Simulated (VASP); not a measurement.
Write the native input for VASP 6.6.1 that does the following.

```yaml
Task: single point
Functional: PBE
Potentials_or_basis: VASP PAW PBE potentials, release 64 (Ti_sv, Si)
Cutoff: 500 eV
k_mesh: 6 × 6 × 6
Occupations: gaussian, width 0.1 eV
Spin: no spin polarisation
Dipole_correction: no
Further_INCAR_settings: ALGO = Normal; EDIFF = 1e-06; NBANDS = 15
```

The structure of TiSi lies in POSCAR:

```
TiSi
1.0
    0.0000000000      2.5617779050      2.5617779050
    2.5617779050      0.0000000000      2.5617779050
    2.5617779050      2.5617779050      0.0000000000
Ti Si
1 1
Direct
    0.0000000000      0.0000000000      0.0000000000
    0.5000000000      0.5000000000      0.5000000000
```

The input as run:

INCAR

```
SYSTEM = TiSi
ALGO = Normal ; EDIFF = 1E-6
ENCUT = 500 ; GGA = PE
GGA_COMPAT = .False. ; ISIF = 2
ISMEAR = 0 ; LASPH = .True.
LCHARG = .False. ; LREAL = .False.
LWAVE = .False. ; NBANDS = 15
NELM = 120 ; PREC = Accurate
SIGMA = 0.1
```

KPOINTS

```
k-points
0
Gamma
  6 6 6
  0 0 0
```

Potentials or basis: VASP PAW PBE potentials, release 64 (Ti_sv, Si).

Launch:

```sh
$ cat potpaw_PBE.64/Ti_sv/POTCAR potpaw_PBE.64/Si/POTCAR > POTCAR
$ mpirun -np 1 vasp_std > vasp.out
```

Results of the run:

```
Pressure               : -2.1 GPa
Band gap on the k mesh : zero (band 8 reaches 8.38 eV, above the bottom of band 9 at 7.93 eV)
```

It took 8.6 s on 1 thread of Intel(R) Xeon(R) Platinum 8375C CPU @ 2.90GHz (Ice Lake), on a shared host, peak memory 0.15 GiB.
